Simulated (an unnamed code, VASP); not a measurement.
**Two plane-wave programs on TiO**

```
CELL_PARAMETERS angstrom
2.85147 -0.01867 0.02528
-1.44190 2.50072 -0.01402
0.04936 -0.00310 5.63667
ATOMIC_POSITIONS crystal
Ti 0.36304 0.67074 0.25687
Ti 0.68647 0.33455 0.72170
O 0.01988 0.06817 0.99151
O 0.05800 0.02437 0.49667
```

Change from the starting cell: kmesh displaced: [6, 6, 4] Gamma-centred.

Alike in both runs: task single point; functional PBEsol; k mesh 6 × 6 × 4; occupations gaussian, width 0.1 eV; no spin polarisation.

|  | VASP | unnamed code |
| --- | --- | --- |
| version | VASP 6.6.1 | unnamed code |
| potentials or method | VASP PAW PBE potentials, release 64 (Ti_sv, O), cutoff 520 eV | scalar-relativistic, plane waves, PAW |
| valence electrons in the cell | 36 | 36 |

|  | VASP | unnamed code | unnamed code less VASP |
| --- | --- | --- | --- |
| gap on the k mesh at the Fermi level (eV) | none | none | - |
| pressure (GPa) | -9.4 | -10.0 | -0.62 |
| traceless stress, the component that is largest in VASP (GPa) | -3.77 | -3.86 | -0.091 |
| rms of the force components (eV/Å) | 1.041 | 1.030 | -0.0110 |

VASP's potentials were made for PBE, not for PBEsol. Atom by atom the forces differ by 0.011 eV/Å (rms over components). A gap of «none» marks a metal or a gap that the smearing closes.

The k mesh is coarse, so the values compare programs but aren't converged.

Time and hardware:

- unnamed code: 9.6 s of wall time on 1 thread of an Intel Xeon Platinum 8259CL (Skylake/Cascade Lake), started by `dft run input.yaml --threads 1 --pin off --max-ram 2560MiB --backend cpu --events-out ev --progress --plain --runs-dir out`.

Each time is that of a single run on a host shared with other jobs, which can slow it. A time includes anything else that the run computed. The unnamed code was a development build.
